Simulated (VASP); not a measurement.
# Al6N6O (a cell with a defect) in VASP: single point with LDA

Aim: the single point of Al6N6O (a cell with a defect) with LDA.

Everything below comes from runs of VASP 6.6.1. Logs are shortened: lines on timing, memory, paths and dates and some standing lists are left out, and cuts for length are marked.

## Step 1: The cell of the first run

The cell holds a defect, 13 atoms: a = 5.350 Å, b = 5.350 Å, c = 5.829 Å, α = 62.68°, β = 62.68°, γ = 60.00°.

## Step 2: Single point, LDA

Input file INCAR:

```
SYSTEM = Al6N6O
PREC = Accurate
ENCUT = 520
EDIFF = 1E-6
ISMEAR = 0
SIGMA = 0.05
LREAL = .False.
LASPH = .True.
NELM = 120
ALGO = Normal
ISIF = 2
LWAVE = .False.
LCHARG = .True.
GGA = CA
LELF = .True.
LVHAR = .True.
NBANDS = 39
NELECT = 56.0
GGA_COMPAT = .False.
```

Input file KPOINTS:

```
Automatic mesh
0
Gamma
  6 6 4
  0 0 0
```

Input file POSCAR:

```
Al6N6O
1.0
   -4.6332595461     -2.6750136462      0.0000000000
   -4.6332595461      2.6750136462      0.0000000000
   -3.0888396974      0.0000000000     -4.9429778715
Al N O
6 6 1
Direct
    0.3338328510      0.0004995176      0.9985014471
    0.0004995176      0.6671661843      0.9985014471
    0.6671661843      0.3338328510      0.9985014471
    0.5004995176      0.8338328510      0.4985014471
    0.1671661843      0.5004995176      0.4985014471
    0.8338328510      0.1671661843      0.4985014471
    0.4611671490      0.1278338157      0.6164985529
    0.1278338157      0.7945004824      0.6164985529
    0.7945004824      0.4611671490      0.6164985529
    0.6278338157      0.9611671490      0.1164985529
    0.2945004824      0.6278338157      0.1164985529
    0.9611671490      0.2945004824      0.1164985529
    0.2087701209      0.2088328510      1.3735014471
```

Potentials or basis: VASP PAW LDA potentials, release 64 (Al, N, O).

Launch:

```bash
> cat potpaw_LDA.64/Al/POTCAR potpaw_LDA.64/N/POTCAR potpaw_LDA.64/O/POTCAR > POTCAR
> mpirun -np 1 vasp_std > vasp.out
```

OUTCAR:

```text
SYSTEM = Al6N6O
   PREC = Accurate
   ENCUT = 520
   EDIFF = 1E-6
   ISMEAR = 0
   LREAL = .False.
   LASPH = .True.
   NELM = 120
   ISIF = 2
   GGA = CA
   NELECT = 56.0

 ion  position               nearest neighbor table
   1  0.334  0.000  0.999-  11 1.88  10 1.88  12 1.88   7 1.89  13 2.57   4 3.05   4 3.05   5 3.05
                             6 3.05   5 3.05   6 3.05   2 3.09   3 3.09   2 3.09   3 3.09   3 3.09
   2  0.000  0.667  0.999-  12 1.88  10 1.88  11 1.88   8 1.89  13 2.57   6 3.05   6 3.05   4 3.05
                             5 3.05   5 3.05   4 3.05   3 3.09   1 3.09   1 3.09   3 3.09   3 3.09
   3  0.667  0.334  0.999-  12 1.88  11 1.88  10 1.88   9 1.89  13 2.57   5 3.05   5 3.05   6 3.05
                             6 3.05   4 3.05   4 3.05   2 3.09   1 3.09   1 3.09   2 3.09   1 3.09
   4  0.500  0.834  0.499-   8 1.88   7 1.88   9 1.88  13 1.89  10 1.89   1 3.05   1 3.05   2 3.05
                             3 3.05   2 3.05   3 3.05   5 3.09   6 3.09   5 3.09   6 3.09   6 3.09
   5  0.167  0.500  0.499-   9 1.88   7 1.88   8 1.88  13 1.89  11 1.89   3 3.05   3 3.05   1 3.05
                             2 3.05   2 3.05   1 3.05   6 3.09   4 3.09   4 3.09   6 3.09   6 3.09
   6  0.834  0.167  0.499-   9 1.88   8 1.88   7 1.88  13 1.89  12 1.89   2 3.05   2 3.05   3 3.05
                             3 3.05   1 3.05   1 3.05   5 3.09   4 3.09   4 3.09   5 3.09   4 3.09
   7  0.461  0.128  0.616-   4 1.88   5 1.88   6 1.88   1 1.89
   8  0.128  0.795  0.616-   4 1.88   6 1.88   5 1.88   2 1.89
   9  0.795  0.461  0.616-   6 1.88   5 1.88   4 1.88   3 1.89
  10  0.628  0.961  0.116-   1 1.88   2 1.88   3 1.88   4 1.89
  11  0.295  0.628  0.116-   1 1.88   3 1.88   2 1.88   5 1.89
  12  0.961  0.295  0.116-   3 1.88   2 1.88   1 1.88   6 1.89
  13  0.209  0.209  0.374-   6 1.89   5 1.89   4 1.89   2 2.57   1 2.57   3 2.57

  LATTYP: Found a trigonal (rhomboedric) cell.
 ALAT       =     5.8287186340
 COS(alpha) =     0.5787539742

  Lattice vectors:

 A1 = (   1.5444198487,   2.6750136462,  -4.9429778715)
 A2 = (   1.5444198487,  -2.6750136462,  -4.9429778715)
 A3 = (  -3.0888396974,   0.0000000000,  -4.9429778715)

Analysis of symmetry for initial positions (statically):
=====================================================================
 Subroutine PRICEL returns:
 Original cell was already a primitive cell.

 Routine SETGRP: Setting up the symmetry group for a
 trigonal (rhombohedral) supercell.

 Subroutine GETGRP returns: Found  1 space group operations
 (whereof  1 operations were pure point group operations)
 out of a pool of 12 trial point group operations.

The static configuration has the point symmetry C_1 .

Analysis of symmetry for dynamics (positions and initial velocities):
=====================================================================
 Subroutine PRICEL returns:
 Original cell was already a primitive cell.

[... 173 lines left out ...]
  Fermi-wavevector in a.u.,A,eV,Ry     =   1.261035  2.383010 21.636104  1.590209
  Thomas-Fermi vector in A             =   2.394514
   LORBIT       =      0    0 simple, 1 ext, 2 COOP (PROOUT), +10 PAW based schemes
   GGA     = CA    functional components
   LHFCALC =     F    Hartree Fock is set to
   AEXX    =    0.0000 exact exchange contribution
   IVDW    =     0    specifies the selected vdW correction
   LEPSILON=     F    determine dielectric tensor
   LRPA    =     F    only Hartree local field effects (RPA)
 non-spin polarized calculation
 Gauss-broadening in eV      SIGMA  =   0.05
  energy-cutoff  :      520.00
  volume of cell :      122.53
 maximum number of plane-waves:      3316
   NGX = 19   NGY = 19   NGZ = 21

 number of electron      55.9999999 magnetization

 Free energy of the ion-electron system (eV)
  ---------------------------------------------------
  ext. energy  EPLUGINS =         0.00000000
  ---------------------------------------------------
  free energy    TOTEN  =       -82.81624066 eV

  energy without entropy =      -82.81624066  energy(sigma->0) =      -82.81624066

 E-fermi :   9.5996     XC(G=0): -11.8649

 val. band max:        9.3778635608   @ k =   0.3333   0.1667   0.5000
 cond. band min:      10.9416443123   @ k =   0.0000   0.0000   0.0000
 fundamental gap:      1.5637807515
 Fermi energy:         9.5996216759

 k-point     1 :       0.0000    0.0000    0.0000
  band No.  band energies     occupation
      1     -10.1662      2.00000
      2      -6.8769      2.00000
      3      -6.3927      2.00000
      4      -6.1630      2.00000
      5      -6.1629      2.00000
      6      -5.9659      2.00000
[... 997 lines left out ...]
     38      15.9085      0.00000
     39      16.1812      0.00000

 [... further k-points ...]

------------------------ aborting loop because EDIFF is reached ----------------------------------------

  FORCE on cell =-STRESS in cart. coord.  units (eV):
  Direction    XX          YY          ZZ          XY          YZ          ZX
  --------------------------------------------------------------------------------------
  -------------------------------------------------------------------------------------
  Total       35.4201755     35.4177025     39.3320803      0.0019466     -0.0014346     -0.0026989
  in kB      463.1588834    463.1265458    514.3114660      0.0254543     -0.0187594     -0.0352914
  external PRESSURE =     480.1989650 kB  Pullay stress =       0.0000000 kB

 VOLUME and BASIS-vectors are now :
 -----------------------------------------------------------------------------
  energy-cutoff  :      520.00
  volume of cell :      122.53
      direct lattice vectors                 reciprocal lattice vectors
    -4.633259546 -2.675013646  0.000000000    -0.107915388 -0.186914934  0.067435732
    -4.633259546  2.675013646  0.000000000    -0.107915388  0.186914934  0.067435732
    -3.088839697  0.000000000 -4.942977872     0.000000000  0.000000000 -0.202307197

 POSITION                                       TOTAL-FORCE (eV/Angst)
 -----------------------------------------------------------------------------------
     -4.63326     -0.89167     -4.93557        -0.745864      0.217457      0.014535
     -6.17768      1.78334     -4.93557         0.185296     -0.754851      0.014850
     -7.72210     -0.89167     -4.93557         0.560297      0.537318      0.015735
     -7.72210      0.89167     -2.46408         0.000669      2.791365      0.570282
     -4.63326      0.89167     -2.46408         2.417503     -1.395607      0.570171
     -6.17768     -1.78334     -2.46408        -2.416335     -1.394669      0.570208
     -4.63326     -0.89167     -3.04734        -3.853674     -2.022388     -2.603325
     -6.17768      1.78334     -3.04734         3.681050     -2.328315     -2.606326
     -7.72210     -0.89167     -3.04734         0.175071      4.352402     -2.606098
     -7.72210      0.89167     -0.57585        -0.167499     -3.548794      2.046896
     -4.63326      0.89167     -0.57585        -2.990125      1.918533      2.046661
     -6.17768     -1.78334     -0.57585         3.159742      1.630996      2.049366
     -3.08855      0.00017     -1.84621        -0.006132     -0.003447     -0.082954
 -----------------------------------------------------------------------------------
    total drift:                               -0.000112     -0.000004     -0.000648

  FREE ENERGIE OF THE ION-ELECTRON SYSTEM (eV)
  ---------------------------------------------------
  free  energy   TOTEN  =       -82.8162406611 eV

  energy  without entropy=      -82.8162406611  energy(sigma->0) =      -82.81624066
```

OSZICAR:

```text
N       E                     dE             d eps       ncg     rms          rms(c)
DAV:   1     0.249746772821E+03    0.24975E+03   -0.27749E+04  5928   0.133E+03
DAV:   2    -0.852775104481E+02   -0.33502E+03   -0.32321E+03  7571   0.263E+02
DAV:   3    -0.103863935658E+03   -0.18586E+02   -0.18493E+02  7273   0.659E+01
DAV:   4    -0.104035537325E+03   -0.17160E+00   -0.17136E+00  7349   0.697E+00
DAV:   5    -0.104037412375E+03   -0.18751E-02   -0.18749E-02  6998   0.722E-01    0.248E+01
DAV:   6    -0.831541136401E+02    0.20883E+02   -0.79606E+01  6719   0.402E+01    0.901E+00
DAV:   7    -0.830613727219E+02    0.92741E-01   -0.37345E+00  7537   0.883E+00    0.521E+00
DAV:   8    -0.828580308384E+02    0.20334E+00   -0.48566E-01  6586   0.359E+00    0.156E+00
DAV:   9    -0.828157269063E+02    0.42304E-01   -0.10308E-01  7000   0.183E+00    0.353E-01
DAV:  10    -0.828165054451E+02   -0.77854E-03   -0.21890E-02  6834   0.660E-01    0.334E-01
DAV:  11    -0.828162602738E+02    0.24517E-03   -0.29334E-03  7680   0.304E-01    0.122E-01
DAV:  12    -0.828162397063E+02    0.20568E-04   -0.33091E-04  6866   0.105E-01    0.184E-02
DAV:  13    -0.828162425797E+02   -0.28734E-05   -0.48782E-05  7105   0.366E-02    0.186E-02
DAV:  14    -0.828162410825E+02    0.14971E-05   -0.59543E-06  6147   0.143E-02    0.898E-03
DAV:  15    -0.828162406611E+02    0.42140E-06   -0.40340E-06  5910   0.951E-03
   1 F= -.82816241E+02 E0= -.82816241E+02  d E =-.229493E-11
```

stdout:

```text
POSCAR found type information on POSCAR AlN O
 POSCAR found :  3 types and      13 ions
 scaLAPACK will be used
 LDA part: xc-table for (Slater(with rela. corr.)+CA(PZ))
 , standard interpolation
 -----------------------------------------------------------------------------
|                                                                             |
|           W    W    AA    RRRRR   N    N  II  N    N   GGGG   !!!           |
[... 15 lines left out ...]

 POSCAR, INCAR and KPOINTS ok, starting setup
 FFT: planning ... GRIDC
 FFT: planning ... GRID_SOFT
 FFT: planning ... GRID
 WAVECAR not read
 entering main loop
 the old and the new charge density differ
 old charge density:    54.00000 new   56.00000
    0.248E+01
```

Wall time 9.3 min (1 thread of Oxide Virtual Turin-like, shared host); peak memory 0.36 GiB.

What came out:

```yaml
Free_energy: -82.8162 eV
Largest_force: 5.076 eV/Å
```

Forces on the atoms (eV/Å):
```
Al  -0.746  0.217  0.015
Al   0.185 -0.755  0.015
Al   0.560  0.537  0.016
Al   0.001  2.791  0.570
Al   2.418 -1.396  0.570
Al  -2.416 -1.395  0.570
N   -3.854 -2.022 -2.603
N    3.681 -2.328 -2.606
N    0.175  4.352 -2.606
N   -0.167 -3.549  2.047
N   -2.990  1.919  2.047
N    3.160  1.631  2.049
O   -0.006 -0.003 -0.083
```

Caveat: the cell carries a net charge on a neutralising background, which shifts energy and pressure; the cell is charged against a uniform background, so pressure and absolute levels hang on convention.
